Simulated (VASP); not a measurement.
# ErZnH (P1) in VASP: single point with PBE

Aim: the single point of ErZnH with PBE.

Everything below comes from runs of VASP 6.6.1. Logs are shortened: lines on timing, memory, paths and dates and some standing lists are left out, and cuts for length are marked.

## Step 1: The cell of the first run

The typed cell holds 3 atoms: a = 4.142 Å, b = 4.093 Å, c = 6.395 Å, α = 92.81°, β = 89.48°, γ = 119.92°.

## Step 2: Single point, PBE, collinear spin, ferromagnetic start

INCAR

```
PREC = Accurate
ENCUT = 600
EDIFF = 1E-6
ISMEAR = -1
SIGMA = 0.15
LREAL = False
LASPH = True
NELM = 200
ALGO = Normal
ISIF = 2
LWAVE = False
LCHARG = True
ISPIN = 2
MAGMOM = 3 0 0
LORBIT = 11
LMAXMIX = 6
GGA = PE
LELF = True
LVHAR = True
NBANDS = 28
GGA_COMPAT = False
```

KPOINTS

```
Automatic mesh
0
Gamma
  2 2 1
  0.5 0.5 0
```

POSCAR

```
ErZnH
1.0
   -3.2196519220     -2.0607502561     -1.5955033976
    1.1200017641     -0.6516953437      3.8821660328
   -3.9308856537      4.7815337258      1.6057698926
Er H Zn
1 1 1
Direct
    0.0117030000      0.6864630000      0.6928420000
    0.3889320000      1.3652580000      0.9619170000
    0.7218710000      1.0270710000      1.4414430000
```

Potentials or basis: VASP PAW PBE potentials, release 64 (Er, H, Zn).

Command:

```
> cat potpaw_PBE.64/Er/POTCAR potpaw_PBE.64/H/POTCAR potpaw_PBE.64/Zn/POTCAR > POTCAR
> mpirun -np 1 vasp_std > vasp.out
```

OUTCAR:

```text
PREC = Accurate
   ENCUT = 600
   EDIFF = 1E-6
   ISMEAR = -1
   LREAL = False
   LASPH = True
   NELM = 200
   ISIF = 2
   ISPIN = 2
   LORBIT = 11
   GGA = PE

 ion  position               nearest neighbor table
   1  0.012  0.686  0.693-   3 2.77   3 2.81   3 3.04
   2  0.389  0.365  0.962-
   3  0.722  0.027  0.441-   1 2.77   1 2.81   1 3.04

  LATTYP: Found a triclinic cell.
 ALAT       =     4.1224650301
 B/A-ratio  =     2.3752786062
 C/A-ratio  =     1.0048065129
 COS(alpha) =     0.0000953784
 COS(beta)  =     0.5095591558
 COS(gamma) =     0.6523196116

  Lattice vectors:

 A1 = (   2.0996501579,   2.7124455998,  -2.2866626352)
 A2 = (  -2.9512372599,   8.1456746693,  -4.5630587754)
 A3 = (   3.2196519220,   2.0607502561,   1.5955033976)

Analysis of symmetry for initial positions (statically):
=====================================================================
 Subroutine PRICEL returns:
 Original cell was already a primitive cell.

 Routine SETGRP: Setting up the symmetry group for a
 triclinic supercell.

 Subroutine GETGRP returns: Found  1 space group operations
 (whereof  1 operations were pure point group operations)
 out of a pool of  2 trial point group operations.

The static configuration has the point symmetry C_1 .

Analysis of symmetry for dynamics (positions and initial velocities):
=====================================================================
 Subroutine PRICEL returns:
 Original cell was already a primitive cell.

 Routine SETGRP: Setting up the symmetry group for a
 triclinic supercell.

 Subroutine GETGRP returns: Found  1 space group operations
 (whereof  1 operations were pure point group operations)
 out of a pool of  2 trial point group operations.

The dynamic configuration has the point symmetry C_1 .

Analysis of structural, dynamic, and magnetic symmetry:
=====================================================================
 Subroutine PRICEL returns:
 Original cell was already a primitive cell.

 Routine SETGRP: Setting up the symmetry group for a
 triclinic supercell.

 Subroutine GETGRP returns: Found  1 space group operations
 (whereof  1 operations were pure point group operations)
 out of a pool of  2 trial point group operations.

The overall configuration has the point symmetry C_1 .

[... 99 lines left out ...]
  Fermi-wavevector in a.u.,A,eV,Ry     =   1.178459  2.226965 18.895314  1.388766
  Thomas-Fermi vector in A             =   2.314788
   LORBIT       =     11    0 simple, 1 ext, 2 COOP (PROOUT), +10 PAW based schemes
   GGA     = PE    functional components
   LHFCALC =     F    Hartree Fock is set to
   AEXX    =    0.0000 exact exchange contribution
   IVDW    =     0    specifies the selected vdW correction
   LEPSILON=     F    determine dielectric tensor
   LRPA    =     F    only Hartree local field effects (RPA)
 spin polarized calculation
  energy-cutoff  :      600.00
  volume of cell :       93.83
 maximum number of plane-waves:      3134
 NGX is ok and might be reduce to    36
   NGX = 17   NGY = 17   NGZ = 25

 number of electron      35.0000007 magnetization       2.5244269

 Free energy of the ion-electron system (eV)
  ---------------------------------------------------
  ext. energy  EPLUGINS =         0.00000000
  ---------------------------------------------------
  free energy    TOTEN  =        -7.97118399 eV

  energy without entropy =       -7.56534237  energy(sigma->0) =       -7.76826318

 E-fermi :  -0.2434     XC(G=0):  -7.4969

 val. band max:       -0.3070143258   @ k =  -0.2500   0.2500   0.0000
 cond. band min:      -0.0606178829   @ k =   0.2500   0.2500   0.0000
 fundamental gap:      0.2463964429
 Fermi energy:        -0.2434475374

 spin component 1

 k-point     1 :       0.2500    0.2500    0.0000
  band No.  band energies     occupation
      1     -50.0474      1.00000
      2     -24.2339      1.00000
      3     -24.2238      1.00000
      4     -24.1605      1.00000
      5      -7.8156      1.00000
      6      -7.7913      1.00000
[... 51 lines left out ...]
     27       6.3787      0.00000
     28       7.7426      0.00000
 Fermi energy:        -0.2434475374

 spin component 2

 k-point     1 :       0.2500    0.2500    0.0000
  band No.  band energies     occupation
      1     -48.9798      1.00000
      2     -23.4766      1.00000
      3     -23.4691      1.00000
      4     -23.3990      1.00000
      5      -7.8122      1.00000
      6      -7.7881      1.00000
[... 51 lines left out ...]
     27       6.5741      0.00000
     28       7.9448      0.00000

------------------------ aborting loop because EDIFF is reached ----------------------------------------

  FORCE on cell =-STRESS in cart. coord.  units (eV):
  Direction    XX          YY          ZZ          XY          YZ          ZX
  --------------------------------------------------------------------------------------
  -------------------------------------------------------------------------------------
  Total       -1.4023924     -2.0056297     -0.8794797     -1.5040302      0.9498127     -0.1075929
  in kB      -23.9459128    -34.2462160    -15.0171545    -25.6813823     16.2180934     -1.8371542
  external PRESSURE =     -24.4030944 kB  Pullay stress =       0.0000000 kB

 VOLUME and BASIS-vectors are now :
 -----------------------------------------------------------------------------
  energy-cutoff  :      600.00
  volume of cell :       93.83
      direct lattice vectors                 reciprocal lattice vectors
    -3.219651922 -2.060750256 -1.595503398    -0.208982875 -0.181802619  0.029772366
     1.120001764 -0.651695344  3.882166033    -0.046038502 -0.121939426  0.250400379
    -3.930885654  4.781533726  1.605769893    -0.096342433  0.114164802  0.046959446

 POSITION                                       TOTAL-FORCE (eV/Angst)
 -----------------------------------------------------------------------------------
     -1.99232      2.84137      3.75884        -1.463827      1.289997      1.005793
     -4.62432      3.55991      2.34207         0.716935     -0.930881     -0.444652
     -4.02912      0.60554     -0.33780         0.746892     -0.359116     -0.561141
 -----------------------------------------------------------------------------------
    total drift:                               -0.000304      0.000243      0.000200

  FREE ENERGIE OF THE ION-ELECTRON SYSTEM (eV)
  ---------------------------------------------------
  free  energy   TOTEN  =        -7.9711839890 eV

  energy  without entropy=       -7.5653423675  energy(sigma->0) =       -7.76826318

 total charge

# of ion       s       p       d       f       tot
--------------------------------------------------
    1        2.065   5.764   0.319  11.459  19.608
    2        0.450   0.001   0.000   0.000   0.450
    3        0.794   0.213   9.707   0.000  10.714
--------------------------------------------------
tot          3.309   5.978  10.027  11.459  30.772

 magnetization (x)

# of ion       s       p       d       f       tot
--------------------------------------------------
    1        0.003  -0.018   0.040   2.346   2.370
    2       -0.002   0.000   0.000   0.000  -0.002
    3       -0.004   0.015  -0.001   0.000   0.011
--------------------------------------------------
tot         -0.003  -0.002   0.039   2.346   2.380
```

OSZICAR:

```text
N       E                     dE             d eps       ncg     rms          rms(c)
DAV:   1     0.276679023425E+03    0.27668E+03   -0.15173E+04   296   0.687E+03
DAV:   2     0.563902292343E+02   -0.22029E+03   -0.20020E+03   364   0.623E+02
[... 33 lines left out ...]
DAV:  36    -0.797117675034E+01   -0.20490E-05   -0.23159E-06   264   0.469E-02    0.118E-02
DAV:  37    -0.797117851526E+01   -0.17649E-05   -0.97320E-07   228   0.446E-02    0.107E-02
DAV:  38    -0.797118041845E+01   -0.19032E-05   -0.18006E-06   252   0.515E-02    0.981E-03
DAV:  39    -0.797118180628E+01   -0.13878E-05   -0.10904E-06   184   0.462E-02    0.645E-03
DAV:  40    -0.797118302621E+01   -0.12199E-05   -0.14487E-06   252   0.488E-02    0.581E-03
DAV:  41    -0.797118398898E+01   -0.96278E-06   -0.83229E-07   144   0.462E-02
   1 F= -.79711840E+01 E0= -.77682632E+01  d E =-.405842E+00  mag=     2.5233
```

stdout:

```text
POSCAR found type information on POSCAR ErH Zn
 POSCAR found :  3 types and       3 ions
 scaLAPACK will be used
 LDA part: xc-table for (Slater+PW92), standard interpolation
 POSCAR, INCAR and KPOINTS ok, starting setup
 FFT: planning ... GRIDC
 FFT: planning ... GRID_SOFT
 FFT: planning ... GRID
 WAVECAR not read
 entering main loop
```

It took 2.6 min on 1 thread of Intel Xeon 8481C, shared host; peak memory 0.32 GiB.

Results:

```
Free energy                                           : -7.9712 eV
Pressure                                              : -2.4 GPa
Largest force                                         : 2.195 eV/Å
Band gap on the k mesh                                : 0.25 eV (least direct gap 0.26 eV)
Net moment                                            : 2.52 μB per cell
Site moments                                          : Er +2.37; H -0.00; Zn +0.01 μB
Valence electrons inside the program's atomic spheres : Er 19.61; H 0.45; Zn 10.71
```

Forces in eV/Å, atoms in the order of the input:
```
Er  -1.464  1.290  1.006
H    0.717 -0.931 -0.445
Zn   0.747 -0.359 -0.561
```

Stress tensor (GPa, compression positive):
```
-2.39 -2.57 -0.18
-2.57 -3.42  1.62
-0.18  1.62 -1.50
```

Caveat: the k points lie up to 0.98 Å⁻¹ apart, too coarse for converged energies, forces and pressures; the magnetic or orbital state may not be the lowest; spin-orbit coupling is left out, which moves the levels of the heavy elements; a shifted mesh leaves out Γ, where band edges can lie; semilocal functionals describe open f shells poorly, which spoils levels, moments and volumes; forces of over 1 eV/Å act on the atoms, so gaps and moduli don't describe the material at rest.
